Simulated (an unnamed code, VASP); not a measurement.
**Ir in VASP and in the unnamed code**

```
CELL_PARAMETERS angstrom
5.42973 0.00000 0.00000
0.00000 5.42973 0.00000
0.00000 0.00000 25.75910
ATOMIC_POSITIONS crystal
Ir 0.25000 0.25000 0.38821
Ir 0.25000 0.75000 0.38821
Ir 0.75000 0.25000 0.38821
Ir 0.75000 0.75000 0.38821
Ir 0.00000 0.00000 0.46274
Ir 0.00000 0.50000 0.46274
Ir 0.50000 0.00000 0.46274
Ir 0.50000 0.50000 0.46274
Ir 0.24610 0.24610 0.53879
Ir 0.24610 0.75390 0.53879
Ir 0.75390 0.24610 0.53879
Ir 0.75390 0.75390 0.53879
Ir 0.00000 0.50000 0.60734
Ir 0.50000 0.00000 0.60734
Ir 0.50000 0.50000 0.60858
```

Change from the starting cell: Ir vacancy.

Alike in both runs: task single point; functional PBE; k mesh 9 × 9 × 1; occupations gaussian, width 0.1 eV; no spin polarisation.

|  | VASP | unnamed code |
| --- | --- | --- |
| version | VASP 6.6.1 | unnamed code |
| potentials or method | VASP PAW PBE potentials, release 64 (Ir) | scalar-relativistic, plane waves, PAW |
| plane-wave cutoff (eV) | 520 | 420 |
| valence electrons in the cell | 135 | 255 |

VASP gave:

```
gap on the k mesh at the Fermi level (eV)  : none
rms of the force components (eV/Å)         : 0.288
work function, face that differs most (eV) : 5.26
```

Problem. Estimate the unnamed code's values.

Solution. gap on the k mesh at the Fermi level (eV): none; rms of the force components (eV/Å): 0.297; work function, face that differs most (eV): 5.26.

Atom by atom the forces differ by 0.017 eV/Å (rms over components). A gap of «none» marks a metal or a gap that the smearing closes. VASP's potentials hold 135 valence electrons a cell and the unnamed code's 255, so a difference there can come from the potentials and not from the codes. The unnamed code's warnings: published levels not confirmed, xc potential rough in thin density.

Spin-orbit coupling is off throughout.

Run times:

|  | VASP | unnamed code |
| --- | --- | --- |
| wall time | not given | 5.2 min |
| run on | 1 core | 4 threads |
| processor | AMD EPYC 9R45 (Zen 5) | Arm Neoverse N1 |
| launch command | `mpirun -np 1 vasp_std > vasp.out` | `dft run input.yaml --threads 4 --pin off --max-ram 8847MiB --backend cpu --events-out ev --progress --plain --runs-dir out` |

Each run was timed once on a shared host, so it is rough. A run may also have computed things that aren't shown. The unnamed code was a development build. These times show the scale of the cost.
